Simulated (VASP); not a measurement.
# Co (P6_3/mmc) in VASP: a series of runs

Runs on Co. Level: PBE. Tasks: relaxation of shape and atoms at fixed volume.

All numbers are computed with VASP 6.6.1; they aren't measurements. Logs are shortened: lines on timing, memory, paths and dates and some standing lists are left out, and cuts for length are marked.

### Step 1. The cell of the first run

The structure is hexagonal, space group P6_3/mmc (No. 194). The conventional cell has a = 2.159 Å, b = 2.159 Å, c = 3.482 Å, α = 90.00°, β = 90.00°, γ = 120.00°. Co (site symmetry -6m2) has 12 Co at 2.14 to 2.16 Å within 2.8 Å.

### Step 2. Relaxation of shape and atoms at fixed volume, PBE

Input file INCAR:

```
  PREC = Accurate
  ENCUT = 600
  EDIFF = 1E-7
  ISMEAR = -1
  SIGMA = 0.05
  LREAL = False
  LASPH = True
  NELM = 100
  ALGO = Normal
  ISIF = 4
  LWAVE = False
  LCHARG = False
  GGA = PE
  IBRION = 2
  NSW = 50
  EDIFFG = -0.005
```

Input file KPOINTS:

```
Automatic mesh
0
Gamma
  17 17 10
```

Input file POSCAR:

```
Co
1.0
    2.1586261232      0.0000000000      0.0000000000
   -1.0793130616      1.8694250600      0.0000000000
    0.0000000000      0.0000000000      3.4822699679
Co
2
Direct
    0.3333333333      0.6666666667      0.2500000000
    0.6666666667      0.3333333333      0.7500000000
```

Potentials or basis: VASP PAW PBE potentials, release 64 (Co).

Launch:

```bash
> cat potpaw_PBE.64/Co/POTCAR > POTCAR
> mpirun -np 1 vasp_std > vasp.out
```

OUTCAR:

```text
PREC = Accurate
   ENCUT = 600
   EDIFF = 1E-7
   ISMEAR = -1
   LREAL = False
   LASPH = True
   NELM = 100
   ISIF = 4
   GGA = PE
   IBRION = 2
   NSW = 50
   EDIFFG = -0.005

 ion  position               nearest neighbor table
   1  0.333  0.667  0.250-   2 2.14   2 2.14   2 2.14   2 2.14   2 2.14   2 2.14   2 3.04   2 3.04
                             2 3.04   2 3.04   2 3.04   2 3.04
   2  0.667  0.333  0.750-   1 2.14   1 2.14   1 2.14   1 2.14   1 2.14   1 2.14   1 3.04   1 3.04
                             1 3.04   1 3.04   1 3.04   1 3.04

  LATTYP: Found a hexagonal cell.
 ALAT       =     2.1586261232
 C/A-ratio  =     1.6131880970

  Lattice vectors:

 A1 = (   2.1586261232,   0.0000000000,   0.0000000000)
 A2 = (  -1.0793130616,   1.8694250600,   0.0000000000)
 A3 = (   0.0000000000,   0.0000000000,   3.4822699679)

Analysis of symmetry for initial positions (statically):
=====================================================================
 Subroutine PRICEL returns:
 Original cell was already a primitive cell.

 Routine SETGRP: Setting up the symmetry group for a
 hexagonal supercell.

 Subroutine GETGRP returns: Found 24 space group operations
 (whereof 12 operations were pure point group operations)
 out of a pool of 24 trial point group operations.

The static configuration has the point symmetry D_3d.
 The point group associated with its full space group is D_6h.

Analysis of symmetry for dynamics (positions and initial velocities):
=====================================================================
 Subroutine PRICEL returns:
 Original cell was already a primitive cell.

 Routine SETGRP: Setting up the symmetry group for a
 hexagonal supercell.

 Subroutine GETGRP returns: Found 24 space group operations
 (whereof 12 operations were pure point group operations)
 out of a pool of 24 trial point group operations.

The dynamic configuration has the point symmetry D_3d.
 The point group associated with its full space group is D_6h.

 Subroutine INISYM returns: Found 24 space group operations
 (whereof 12 operations are pure point group operations),
 and found     1 'primitive' translations

----------------------------------------------------------------------------------------

                                     Primitive cell

  volume of cell :      14.0523

  direct lattice vectors                    reciprocal lattice vectors
     2.158626123  0.000000000  0.000000000     0.463257620  0.267461912  0.000000000
    -1.079313062  1.869425060  0.000000000     0.000000000  0.534923823  0.000000000
     0.000000000  0.000000000  3.482269968     0.000000000  0.000000000  0.287169004

  length of vectors
     2.158626123  2.158626123  3.482269968     0.534923823  0.534923823  0.287169004

  position of ions in fractional coordinates (direct lattice)
     0.333333333  0.666666667  0.250000000
     0.666666667  0.333333333  0.750000000

  ion indices of the primitive-cell ions
   primitive index   ion index
                 1           1
                 2           2

----------------------------------------------------------------------------------------

 KPOINTS: Automatic mesh

Automatic generation of k-mesh.
 Grid dimensions read from file:
 generate k-points for:   17   17   10

 Generating k-lattice:

  Cartesian coordinates                     Fractional coordinates (reciprocal lattice)
     0.027250448  0.015733054  0.000000000     0.058823529 -0.000000000  0.000000000
     0.000000000  0.031466107  0.000000000     0.000000000  0.058823529  0.000000000
     0.000000000  0.000000000  0.028716900     0.000000000  0.000000000  0.100000000

  Length of vectors
     0.031466107  0.031466107  0.028716900

  Shift w.r.t. Gamma in fractional coordinates (k-lattice)
     0.000000000  0.000000000  0.000000000

 Subroutine IBZKPT returns following result:
 ===========================================

 Found    198 irreducible k-points:

 Following reciprocal coordinates:
            Coordinates               Weight
  0.000000  0.000000  0.000000      1.000000
  0.058824  0.000000  0.000000      6.000000
  0.117647 -0.000000  0.000000      6.000000
  0.176471  0.000000  0.000000      6.000000
  0.235294 -0.000000  0.000000      6.000000
  0.294118 -0.000000  0.000000      6.000000
[... 16 lines left out ...]
  0.411765  0.117647  0.000000     12.000000
  0.176471  0.176471  0.000000      6.000000
 [... further k-points ...]
   k-points           NKPTS =    198   k-points in BZ     NKDIM =    198   number of bands    NBANDS=     13
   number of dos      NEDOS =    301   number of ions     NIONS =      2
   total plane-waves  NPLWV =   9072
   dimension x,y,z NGX =    18 NGY =   18 NGZ =   28
   dimension x,y,z NGXF=    36 NGYF=   36 NGZF=   56
   ions per type =               2
   NGX,Y,Z   is equivalent  to a cutoff of  13.86, 13.86, 13.37 a.u.
   NGXF,Y,Z  is equivalent  to a cutoff of  27.73, 27.73, 26.73 a.u.
 SYSTEM =  unknown system
   PREC   = accura    normal or accurate (medium, high low for compatibility)
   ISTART =      0    job   : 0-new  1-cont  2-samecut
   ICHARG =      2    charge: 1-file 2-atom 10-const
   ISPIN  =      1    spin polarized calculation?
   LNONCOLLINEAR =      F non collinear calculations
   LSORBIT =      F    spin-orbit coupling
   LASPH  =      T    aspherical Exc in radial PAW
   ENCUT  =  600.0 eV  44.10 Ry    6.64 a.u.   4.31  4.31  6.95*2*pi/ulx,y,z
   NELM   =    100;   NELMIN=  2; NELMDL= -5     # of ELM steps
   EDIFF  = 0.1E-06   stopping-criterion for ELM
   LREAL  =      F    real-space projection
   EDIFFG = -.5E-02   stopping-criterion for IOM
   NSW    =     50    number of steps for IOM
   IBRION =      2    ionic relax: 0-MD 1-quasi-New 2-CG
   NFREE  =      1    steps in history (QN), initial steepest desc. (CG)
   ISIF   =      4    stress and relaxation
   ISYM   =      2    0-nonsym 1-usesym 2-fastsym
   POTIM  = 0.5000    time-step for ionic-motion
   TEBEG  =    0.0;   TEEND  =   0.0 temperature during run
   PSTRESS=    0.0 pullay stress
   NELECT =      18.0000    total number of electrons
   NUPDOWN=      -1.0000    fix difference up-down
   EMIN   =  10.00;   EMAX   =-10.00  energy-range for DOS
   EFERMI =   0.00;   METHOD = LEGACY
   ISMEAR =    -1;   SIGMA  =   0.05  broadening in eV -4-tet -1-fermi 0-gaus
   EFERMI_NEDOS =   21; number of points for ismear=-14 and -15
   IALGO  =     38    algorithm
   IMIX   =      4    mixing-type and parameters
     AMIX     =   0.40;   BMIX     =  1.00
     AMIX_MAG =   1.60;   BMIX_MAG =  1.00
  volume/ion in A,a.u.               =       7.03        47.41
  Fermi-wavevector in a.u.,A,eV,Ry     =   1.777937  3.359814 43.008830  3.161060
  Thomas-Fermi vector in A             =   2.843231
   LORBIT       =      0    0 simple, 1 ext, 2 COOP (PROOUT), +10 PAW based schemes
   GGA     = PE    functional components
   LHFCALC =     F    Hartree Fock is set to
   AEXX    =    0.0000 exact exchange contribution
   IVDW    =     0    specifies the selected vdW correction
   LEPSILON=     F    determine dielectric tensor
   LRPA    =     F    only Hartree local field effects (RPA)
 conjugate gradient relaxation of ions
 non-spin polarized calculation
  energy-cutoff  :      600.00
  volume of cell :       14.05
 maximum number of plane-waves:       494
 NGX is ok and might be reduce to    18
   NGX =  9   NGY =  9   NGZ = 13

--------------------------------------- Ionic step        1  -------------------------------------------

 number of electron      18.0000004 magnetization

 Free energy of the ion-electron system (eV)
  ---------------------------------------------------
  ext. energy  EPLUGINS =         0.00000000
  ---------------------------------------------------
  free energy    TOTEN  =       -10.29058831 eV

  energy without entropy =      -10.26516818  energy(sigma->0) =      -10.27787825

------------------------ aborting loop because EDIFF is reached ----------------------------------------

  FORCE on cell =-STRESS in cart. coord.  units (eV):
  Direction    XX          YY          ZZ          XY          YZ          ZX
  --------------------------------------------------------------------------------------
  -------------------------------------------------------------------------------------
  Total       20.6453041     20.6453041     20.9639271     -0.0000000     -0.0000000      0.0000000
  in kB     2353.8779444   2353.8779445   2390.2058123     -0.0000000     -0.0000000      0.0000000
  external PRESSURE =    2365.9872337 kB  Pullay stress =       0.0000000 kB
[... 57 lines left out ...]
  energy  without entropy=      -10.2649259682  energy(sigma->0) =      -10.27771975

--------------------------------------- Ionic step        3  -------------------------------------------

 number of electron      18.0000004 magnetization

 Free energy of the ion-electron system (eV)
  ---------------------------------------------------
  ext. energy  EPLUGINS =         0.00000000
  ---------------------------------------------------
  free energy    TOTEN  =       -10.29097781 eV

  energy without entropy =      -10.26545904  energy(sigma->0) =      -10.27821843

 E-fermi :  18.4439     XC(G=0): -16.1930

 val. band max:       18.4398224011   @ k =   0.4706   0.0588   0.2000
 cond. band min:      18.4443190378   @ k =   0.0588   0.0000   0.4000
 fundamental gap:      0.0044966367
 Fermi energy:        18.4438665457

 k-point     1 :       0.0000    0.0000    0.0000
  band No.  band energies     occupation
      1       6.4613      2.00000
      2      10.5161      2.00000
      3      14.9767      2.00000
      4      15.0291      2.00000
      5      15.0291      2.00000
      6      15.6974      2.00000
      7      15.6974      2.00000
      8      16.4111      2.00000
      9      16.4111      2.00000
     10      18.0327      1.99946
     11      18.5788      0.12607
     12      18.5788      0.12607
     13      29.7422      0.00000
[... 353 lines left out ...]
 k-point    24 :       0.1765    0.1765    0.0000
  band No.  band energies     occupation
      1      10.3154      2.00000
      2      12.2975      2.00000
      3      12.5324      2.00000
      4      12.8154      2.00000
      5      14.7058      2.00000
      6      15.1722      2.00000
      7      15.9250      2.00000
      8      16.6343      2.00000
      9      17.7628      2.00000
     10      18.6047      0.07714
     11      18.8305      0.00088
     12      27.3442      0.00000
     13      30.0009      0.00000

 [... further k-points ...]

------------------------ aborting loop because EDIFF is reached ----------------------------------------

  FORCE on cell =-STRESS in cart. coord.  units (eV):
  Direction    XX          YY          ZZ          XY          YZ          ZX
  --------------------------------------------------------------------------------------
  -------------------------------------------------------------------------------------
  Total       20.7499788     20.7499788     20.7506614      0.0000000     -0.0000000      0.0000000
  in kB     2365.8124547   2365.8124548   2365.8902833      0.0000000     -0.0000000      0.0000000
  external PRESSURE =    2365.8383976 kB  Pullay stress =       0.0000000 kB
[... 17 lines left out ...]
  FREE ENERGIE OF THE ION-ELECTRON SYSTEM (eV)
  ---------------------------------------------------
  free  energy   TOTEN  =       -10.2909778102 eV

  energy  without entropy=      -10.2654590400  energy(sigma->0) =      -10.27821843

 reached required accuracy - stopping structural energy minimisation
```

Run time: 42 s. Hardware: 1 thread of Intel Xeon 6975P-C (Granite Rapids), shared host; peak memory 0.16 GiB.

What came out:

```
Free energy               : -10.2910 eV
Energy gained by relaxing : 0.2 meV/atom
Ionic steps               : 3
Pressure after relaxing   : 236.6 GPa
Band gap on the k mesh    : zero (band 9 reaches 19.08 eV, above the bottom of band 10 at 16.42 eV)
```

The path:
| step | energy change (eV) | largest force (eV/Å) | pressure (GPa) | volume (Å³) |
| --- | --- | --- | --- | --- |
| 1 | 0.0000 | 0.0000 | 236.60 | 14.05 |
| 2 | 0.0001 | 0.0000 | 236.57 | 14.05 |
| 3 | -0.0004 | 0.0000 | 236.58 | 14.05 |

Final structure:
```xyz
2
Lattice="2.1560 0.0000 0.0000 -1.0780 1.8671 0.0000 0.0000 0.0000 3.4908" Properties=species:S:1:pos:R:3 pbc="T T T"
Co    0.0000    1.2448    0.8727
Co    1.0780    0.6224    2.6181
```

Caveat: the run has no spin polarisation. Spin polarisation is off, so any magnetic state and its effect on volume and gap are missing.

### Step 3. Relaxation of shape and atoms at fixed volume, PBE

This run uses another cell than the first one, of 8.06 Å³/atom, 1.147 times its volume.

Input file INCAR:

```
SYSTEM = Co
ALGO = Normal ; EDIFF = 1E-6
EDIFFG = -0.005 ; ENCUT = 600
GGA = PE ; IBRION = 2
ISIF = 4 ; ISMEAR = -1
LASPH = .True. ; LCHARG = .False.
LREAL = .False. ; LWAVE = .False.
NELM = 60 ; NSW = 50
PREC = Accurate ; SIGMA = 0.05
```

Input file KPOINTS:

```
k-points
0
Gamma
  17 17 10
  0 0 0
```

Input file POSCAR:

```
Co
1.0
    2.2596403703      0.0000000000      0.0000000000
   -1.1298201852      1.9569059641      0.0000000000
    0.0000000000      0.0000000000      3.6452249489
Co
2
Direct
    0.3333333333      0.6666666667      0.2500000000
    0.6666666667      0.3333333333      0.7500000000
```

Potentials or basis: VASP PAW PBE potentials, release 64 (Co).

Launch:

```bash
> cat potpaw_PBE.64/Co/POTCAR > POTCAR
> mpirun -np 1 vasp_std > vasp.out
```

Wall time 43 s (1 thread of Intel Xeon 6975P-C (Granite Rapids), shared host); peak memory 0.16 GiB.

The run converged. Its results:

| Item | Value |
| --- | --- |
| Free energy | -12.4416 eV |
| Energy gained by relaxing | 0.1 meV/atom |
| Ionic steps | 3 |
| Pressure after relaxing | 110.1 GPa |
| Band gap on the k mesh | zero (band 9 reaches 15.93 eV, above the bottom of band 10 at 13.74 eV) |

The path:
| step | energy change (eV) | largest force (eV/Å) | pressure (GPa) | volume (Å³) |
| --- | --- | --- | --- | --- |
| 1 | 0.0000 | 0.0000 | 110.08 | 16.12 |
| 2 | -0.0001 | 0.0000 | 110.02 | 16.12 |
| 3 | -0.0002 | 0.0000 | 110.05 | 16.12 |

Final structure:
```cif
data_structure
_symmetry_space_group_name_H-M 'P 1'
_symmetry_Int_Tables_number 1
_cell_length_a 2.2576
_cell_length_b 2.2576
_cell_length_c 3.6518
_cell_angle_alpha 90.000
_cell_angle_beta 90.000
_cell_angle_gamma 120.000
_cell_volume 16.12
loop_
_atom_site_label
_atom_site_type_symbol
_atom_site_fract_x
_atom_site_fract_y
_atom_site_fract_z
_atom_site_occupancy
Co1 Co 0.33333 0.66667 0.25000 1
Co2 Co 0.66667 0.33333 0.75000 1
```

Levels at points of the mesh, in eV from the Fermi level:
```csv
k point,band 6,band 7,band 8,band 9,band 10,band 11,band 12,band 13
"(0.00, 0.00, 0.00)",-2.23,-2.23,-1.66,-1.66,-0.35,0.12,0.12,9.66
"(0.00, 0.00, 0.50)",-2.87,-2.87,-2.87,-0.36,-0.36,-0.36,-0.36,18.73
```

Caveat: the run has no spin polarisation.

### Step 4. Relaxation of shape and atoms at fixed volume, PBE

This run uses another cell than the first one, of 9.09 Å³/atom, 1.294 times its volume.

Input file INCAR:

```
SYSTEM = Co
PREC = Accurate
ENCUT = 600
EDIFF = 1E-7
ISMEAR = -1
SIGMA = 0.05
LREAL = .False.
LASPH = .True.
NELM = 80
ALGO = Normal
ISIF = 4
LWAVE = .False.
LCHARG = .False.
GGA = PE
IBRION = 2
NSW = 50
EDIFFG = -0.005
```

Input file KPOINTS:

```
Automatic mesh
0
Gamma
  17 17 10
  0 0 0
```

Input file POSCAR:

```
Co
1.0
    2.3523504075      0.0000000000      0.0000000000
   -1.1761752037      2.0371952115      0.0000000000
    0.0000000000      0.0000000000      3.7947836773
Co
2
Direct
    0.3333333333      0.6666666667      0.2500000000
    0.6666666667      0.3333333333      0.7500000000
```

Launch:

```bash
> cat potpaw_PBE.64/Co/POTCAR > POTCAR
> mpirun -np 1 vasp_std > vasp.out
```

Run time: 46 s. Hardware: 1 thread of Intel Xeon 6975P-C (Granite Rapids), shared host; peak memory 0.17 GiB.

The run converged. Its results:

- Free energy: -13.3791 eV
- Energy gained by relaxing: 0.0 meV/atom
- Ionic steps: 3
- Pressure after relaxing: 42.0 GPa
- Band gap on the k mesh: zero (band 9 reaches 13.51 eV, above the bottom of band 10 at 11.68 eV)

Final structure:
```
Co
1.0
     2.35116    0.00000    0.00000
    -1.17558    2.03616    0.00000
     0.00000    0.00000    3.79863
Co
2
Direct
  0.33333 0.66667 0.25000
  0.66667 0.33333 0.75000
```

Levels at points of the mesh, in eV from the Fermi level:
```csv
k point,band 7,band 8,band 9,band 10,band 11,band 12
"(0.00, 0.00, 0.00)",-1.86,-1.39,-1.39,-0.23,0.11,0.11
"(0.00, 0.00, 0.50)",-2.39,-2.39,-0.30,-0.30,-0.30,-0.30
```

Caveat: the run has no spin polarisation. Spin polarisation is off, so any magnetic state and its effect on volume and gap are missing.

### Step 5. The runs side by side

| cell | gap on the mesh (eV) | pressure (GPa) |
| --- | --- | --- |
| relaxed from a = 2.159, b = 2.159, c = 3.482 Å, angles 90.0, 90.0, 120.0°, 2 atoms | none | 236.6 |
| relaxed from a = 2.260, b = 2.260, c = 3.645 Å, angles 90.0, 90.0, 120.0°, 2 atoms | none | 110.1 |
| relaxed from a = 2.352, b = 2.352, c = 3.795 Å, angles 90.0, 90.0, 120.0°, 2 atoms | none | 42.0 |

Alike in all rows: task relaxation of shape and atoms at fixed volume; level PBE; potentials or basis VASP PAW PBE potentials, release 64 (Co); no spin polarisation; k mesh 17 × 17 × 10; cutoff (eV) 600; smearing fermi-dirac 0.05 eV.

Caveats: the run has no spin polarisation.

Total energies depend on the potentials used, so only differences within one code and one set of settings carry meaning.
